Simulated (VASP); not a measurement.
# LiY3 (Pm-3m) in VASP: single point with LDA

Aim: the single point of LiY3 with LDA.

Program: VASP 6.6.1. These are calculated values, not measurements. Logs are shortened: lines on timing, memory, paths and dates and some standing lists are left out, and cuts for length are marked.

## (1) The cell of the first run

Symmetry: Pm-3m, No. 221, cubic system. Conventional cell: a = 4.920 Å, b = 4.920 Å, c = 4.920 Å, α = 90.00°, β = 90.00°, γ = 90.00°. Within 4.6 Å of Li (site symmetry m-3m) lie 12 Y at 3.48 Å. Y (site symmetry 4/mmm) has 4 Li at 3.48 Å and 8 Y at 3.48 Å within 4.6 Å.

## (2) Single point, LDA

INCAR

```
  PREC = Accurate
  ENCUT = 750
  EDIFF = 1E-6
  ISMEAR = 0
  SIGMA = 0.05
  LREAL = F
  LASPH = T
  NELM = 120
  ALGO = Normal
  ISIF = 2
  LWAVE = F
  LCHARG = T
  GGA = CA
  LELF = T
  LVHAR = T
  NBANDS = 26
  GGA_COMPAT = F
```

KPOINTS

```
Automatic mesh
0
Gamma
  5 5 5
```

POSCAR

```
LiY3
1.0
    4.9197070000      0.0000000000      0.0000000000
    0.0000000000      4.9197070000      0.0000000000
    0.0000000000      0.0000000000      4.9197070000
Li Y
1 3
Direct
    0.0000000000      0.0000000000      0.0000000000
    0.5000000000      0.5000000000      0.0000000000
    0.5000000000      0.0000000000      0.5000000000
    0.0000000000      0.5000000000      0.5000000000
```

Potentials or basis: VASP PAW LDA potentials, release 64 (Li_sv, Y_sv).

Launch:

```
$ cat potpaw_LDA.64/Li_sv/POTCAR potpaw_LDA.64/Y_sv/POTCAR > POTCAR
$ mpirun -np 1 vasp_std > vasp.out
```

OUTCAR:

```text
PREC = Accurate
   ENCUT = 750
   EDIFF = 1E-6
   ISMEAR = 0
   LREAL = F
   LASPH = T
   NELM = 120
   ISIF = 2
   GGA = CA

 ion  position               nearest neighbor table
   1  0.000  0.000  0.000-   2 3.48   3 3.48   4 3.48   3 3.48   4 3.48   2 3.48   4 3.48   4 3.48
                             2 3.48   3 3.48   3 3.48   2 3.48
   2  0.500  0.500  0.000-   1 3.48   3 3.48   4 3.48   3 3.48   4 3.48   1 3.48   3 3.48   3 3.48
                             1 3.48   4 3.48   4 3.48   1 3.48
   3  0.500  0.000  0.500-   1 3.48   2 3.48   4 3.48   1 3.48   2 3.48   2 3.48   4 3.48   2 3.48
                             1 3.48   4 3.48   1 3.48   4 3.48
   4  0.000  0.500  0.500-   1 3.48   2 3.48   3 3.48   1 3.48   2 3.48   1 3.48   3 3.48   1 3.48
                             2 3.48   3 3.48   2 3.48   3 3.48

  LATTYP: Found a simple cubic cell.
 ALAT       =     4.9197070000

  Lattice vectors:

 A1 = (   4.9197070000,   0.0000000000,   0.0000000000)
 A2 = (   0.0000000000,   4.9197070000,   0.0000000000)
 A3 = (   0.0000000000,   0.0000000000,   4.9197070000)

Analysis of symmetry for initial positions (statically):
=====================================================================
 Subroutine PRICEL returns:
 Original cell was already a primitive cell.

 Routine SETGRP: Setting up the symmetry group for a
 simple cubic supercell.

 Subroutine GETGRP returns: Found 48 space group operations
 (whereof 48 operations were pure point group operations)
 out of a pool of 48 trial point group operations.

The static configuration has the point symmetry O_h .

Analysis of symmetry for dynamics (positions and initial velocities):
=====================================================================
 Subroutine PRICEL returns:
 Original cell was already a primitive cell.

 Routine SETGRP: Setting up the symmetry group for a
 simple cubic supercell.

 Subroutine GETGRP returns: Found 48 space group operations
 (whereof 48 operations were pure point group operations)
 out of a pool of 48 trial point group operations.

The dynamic configuration has the point symmetry O_h .

 Subroutine INISYM returns: Found 48 space group operations
 (whereof 48 operations are pure point group operations),
 and found     1 'primitive' translations

----------------------------------------------------------------------------------------

                                     Primitive cell

  volume of cell :     119.0742

  direct lattice vectors                    reciprocal lattice vectors
[... 78 lines left out ...]
   EDIFFG = 0.1E-04   stopping-criterion for IOM
   NSW    =      0    number of steps for IOM
   IBRION =     -1    ionic relax: 0-MD 1-quasi-New 2-CG
   NFREE  =      0    steps in history (QN), initial steepest desc. (CG)
   ISIF   =      2    stress and relaxation
   ISYM   =      2    0-nonsym 1-usesym 2-fastsym
   POTIM  = 0.5000    time-step for ionic-motion
   TEBEG  =    0.0;   TEEND  =   0.0 temperature during run
   PSTRESS=    0.0 pullay stress
   NELECT =      36.0000    total number of electrons
   NUPDOWN=      -1.0000    fix difference up-down
   EMIN   =  10.00;   EMAX   =-10.00  energy-range for DOS
   EFERMI =   0.00;   METHOD = LEGACY
   ISMEAR =     0;   SIGMA  =   0.05  broadening in eV -4-tet -1-fermi 0-gaus
   EFERMI_NEDOS =   21; number of points for ismear=-14 and -15
   IALGO  =     38    algorithm
   IMIX   =      4    mixing-type and parameters
     AMIX     =   0.40;   BMIX     =  1.00
     AMIX_MAG =   1.60;   BMIX_MAG =  1.00
  volume/ion in A,a.u.               =      29.77       200.89
  Fermi-wavevector in a.u.,A,eV,Ry     =   1.098761  2.076357 16.425973  1.207275
  Thomas-Fermi vector in A             =   2.235144
   LORBIT       =      0    0 simple, 1 ext, 2 COOP (PROOUT), +10 PAW based schemes
   GGA     = CA    functional components
   LHFCALC =     F    Hartree Fock is set to
   AEXX    =    0.0000 exact exchange contribution
   IVDW    =     0    specifies the selected vdW correction
   LEPSILON=     F    determine dielectric tensor
   LRPA    =     F    only Hartree local field effects (RPA)
 non-spin polarized calculation
 Gauss-broadening in eV      SIGMA  =   0.05
  energy-cutoff  :      750.00
  volume of cell :      119.07
 maximum number of plane-waves:      5595
 NGX is ok and might be reduce to    48

 number of electron      35.9999995 magnetization

 Free energy of the ion-electron system (eV)
  ---------------------------------------------------
  ext. energy  EPLUGINS =         0.00000000
  ---------------------------------------------------
  free energy    TOTEN  =       -22.02445351 eV

  energy without entropy =      -22.01787389  energy(sigma->0) =      -22.02116370

 E-fermi :   2.4223     XC(G=0):  -9.2066

 val. band max:        2.3953757039   @ k =   0.4000   0.0000   0.0000
 cond. band min:       2.4640372007   @ k =   0.4000   0.4000   0.2000
 fundamental gap:      0.0686614968
 Fermi energy:         2.4222576573

 k-point     1 :       0.0000    0.0000    0.0000
  band No.  band energies     occupation
      1     -42.2695      2.00000
      2     -40.1543      2.00000
      3     -40.0587      2.00000
      4     -40.0587      2.00000
      5     -20.4820      2.00000
      6     -20.4820      2.00000
[... 279 lines left out ...]
     25       5.2405      0.00000
     26       5.2626      0.00000

------------------------ aborting loop because EDIFF is reached ----------------------------------------

  FORCE on cell =-STRESS in cart. coord.  units (eV):
  Direction    XX          YY          ZZ          XY          YZ          ZX
  --------------------------------------------------------------------------------------
  -------------------------------------------------------------------------------------
  Total       -2.3469105     -2.3469105     -2.3469105     -0.0000000      0.0000000     -0.0000000
  in kB      -31.5783476    -31.5783476    -31.5783476     -0.0000000      0.0000000     -0.0000000
  external PRESSURE =     -31.5783476 kB  Pullay stress =       0.0000000 kB

 VOLUME and BASIS-vectors are now :
 -----------------------------------------------------------------------------
  energy-cutoff  :      750.00
  volume of cell :      119.07
      direct lattice vectors                 reciprocal lattice vectors
     4.919707000  0.000000000  0.000000000     0.203264137  0.000000000  0.000000000
     0.000000000  4.919707000  0.000000000     0.000000000  0.203264137  0.000000000
     0.000000000  0.000000000  4.919707000     0.000000000  0.000000000  0.203264137

 POSITION                                       TOTAL-FORCE (eV/Angst)
 -----------------------------------------------------------------------------------
      0.00000      0.00000      0.00000         0.000000      0.000000      0.000000
      2.45985      2.45985      0.00000         0.000000      0.000000      0.000000
      2.45985      0.00000      2.45985         0.000000      0.000000      0.000000
      0.00000      2.45985      2.45985         0.000000      0.000000      0.000000
 -----------------------------------------------------------------------------------
    total drift:                                0.000000     -0.000000     -0.000000

  FREE ENERGIE OF THE ION-ELECTRON SYSTEM (eV)
  ---------------------------------------------------
  free  energy   TOTEN  =       -22.0244535118 eV

  energy  without entropy=      -22.0178738860  energy(sigma->0) =      -22.02116370
```

It took 40 s on 1 thread of Intel Xeon 8481C, shared host; peak memory 0.29 GiB.

Results:

| Property | Result |
| --- | --- |
| Free energy | -22.0245 eV |
| Pressure | -3.2 GPa |
| Band gap on the k mesh | zero (bands 18 and 19 overlap by 0.71 eV) |

Caveat: the cell stands under tension.

The gap in the log of VASP goes by the Fermi energy; the results here count the filled bands.